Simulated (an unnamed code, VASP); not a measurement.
ZrSi7O16: VASP beside the unnamed code

```
Zr Si O
1.0
     0.00000    4.99265    6.93393
     4.99265    0.00000    6.93393
     4.99265    4.99265    0.00000
Zr Si O
1 7 16
Direct
  0.25000 0.25000 0.44863
  0.75000 0.75000 0.92942
  0.04570 0.71939 0.09496
  0.58622 0.16901 0.64600
  0.45430 0.78061 0.36005
  0.91378 0.33099 0.90123
  0.00216 0.00142 0.30995
  0.49784 0.49858 0.81353
  0.07425 0.19747 0.71368
  0.62341 0.68125 0.15093
  0.49671 0.30781 0.81605
  0.94814 0.89054 0.23111
  0.42575 0.30253 0.48540
  0.87659 0.81875 0.95559
  0.23086 0.82664 0.38010
  0.67673 0.39853 0.93977
  0.00329 0.19219 0.12056
  0.55186 0.60946 0.56979
  0.42385 0.99625 0.33306
  0.91229 0.54240 0.81984
  0.26914 0.67336 0.93761
  0.82327 0.10147 0.51503
  0.07615 0.50375 0.25316
  0.58771 0.95760 0.77453
```

Alike in both runs: task electric field gradients; functional r2SCAN; k mesh 3 × 3 × 3; occupations fermi-dirac, width 0.01 eV; no spin polarisation.

|  | VASP | unnamed code |
| --- | --- | --- |
| version | VASP 6.6.1 | unnamed code |
| potentials or method | VASP PAW PBE potentials, release 64 (Zr_sv, Si, O) | plane-wave PAW, scalar-relativistic |
| plane-wave cutoff (eV) | 520 | 500 |
| valence electrons in the cell | 136 | 136 |

|  | VASP | unnamed code | unnamed code less VASP |
| --- | --- | --- | --- |
| gap on the k mesh at the Fermi level (eV) | 6.19 | 6.19 | +0.002 |
| pressure (GPa) | -1.7 | -1.9 | -0.25 |
| traceless stress, the component that is largest in VASP (GPa) | -0.31 | -0.29 | +0.022 |
| rms of the force components (eV/Å) | 0.164 | 0.168 | +0.0038 |
| size of Vzz on the site where it differs most (V/Å²) | 89.6 | 94.2 | +4.63 |

VASP's potentials were made for PBE, not for r2SCAN. Atom by atom the forces differ by 0.015 eV/Å (rms over components).

Time and hardware:

|  | VASP | unnamed code |
| --- | --- | --- |
| wall time | not given | 135 s |
| run on | 1 core | 1 thread |
| processor | AMD EPYC 9R45 (Zen 5) | Arm Neoverse V2 |
| launch command | `mpirun -np 1 vasp_std > vasp.out` | `dft run input.yaml --threads 1 --pin off --max-ram 3072MiB --backend cpu --events-out ev --progress --plain --runs-dir out` |

Each time is that of a single run on a shared host, so it is rough. A time includes anything else that the run computed. The unnamed code was a development build.
